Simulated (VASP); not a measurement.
Wanted: the native input for a VASP 6.6.1 run.

```
Task                   : relaxation of cell and atoms
Functional             : PBE
Potentials or basis    : VASP PAW PBE potentials, release 64 (Mg, Si)
Cutoff                 : 600 eV
k mesh                 : 8 × 8 × 6
Occupations            : gaussian, width 0.1 eV
Spin                   : no spin polarisation
Target pressure        : 40 GPa
Dipole correction      : no
Further INCAR settings : ALGO = Normal; EDIFF = 1e-07; IBRION = 2; EDIFFG = -0.03; NSW = 80; ISIF = 3
```

The structure of MgSi lies in POSCAR:

```
MgSi
1.0
    2.9500000000      0.0000000000      0.0000000000
    0.0000000000      2.9500000000      0.0000000000
    0.0000000000      0.0000000000      3.9825000000
Mg Si
1 1
Direct
    0.0000000000      0.0000000000      0.0000000000
    0.5000000000      0.5000000000      0.5000000000
```

The input as run:

INCAR

```
SYSTEM = MgSi
PREC = Accurate
ENCUT = 600
EDIFF = 1E-7
ISMEAR = 0
SIGMA = 0.1
LREAL = .FALSE.
LASPH = .TRUE.
NELM = 120
ALGO = Normal
ISIF = 3
LWAVE = .FALSE.
LCHARG = .FALSE.
GGA = PE
IBRION = 2
NSW = 80
EDIFFG = -0.03
PSTRESS = 400.0
GGA_COMPAT = .FALSE.
NELMIN = 4
```

KPOINTS

```
regular mesh
0
G
  8 8 6
  0 0 0
```

Potentials or basis: VASP PAW PBE potentials, release 64 (Mg, Si).

Command:

```console
$ cat potpaw_PBE.64/Mg/POTCAR potpaw_PBE.64/Si/POTCAR > POTCAR
$ mpirun -np 1 vasp_std > vasp.out
```

Results of the run:

```
Relaxed volume                                             : 12.47 Å³/atom
Relaxed cell                                               : a = 2.587 Å, b = 2.587 Å, c = 3.727 Å, α = 90.00°, β = 90.00°, γ = 90.00°
Space group after relaxing (to 0.1 Å)                      : P4/mmm (No. 123)
Energy change on relaxing (the run minimises the enthalpy) : +465.1 meV/atom
Ionic steps                                                : 8
Pressure after relaxing                                    : 40.0 GPa
Band gap on the k mesh                                     : zero (bands 3 and 4 overlap by 8.78 eV)
```

Caveat: the cell is relaxed towards a set pressure, so the run minimises the enthalpy, not the energy; the volume moved by over 15 % at a fixed basis, so the end points are rough.

It took 39 s on 1 thread of Intel Xeon 8481C, with other jobs on the host, peak memory 0.17 GiB.
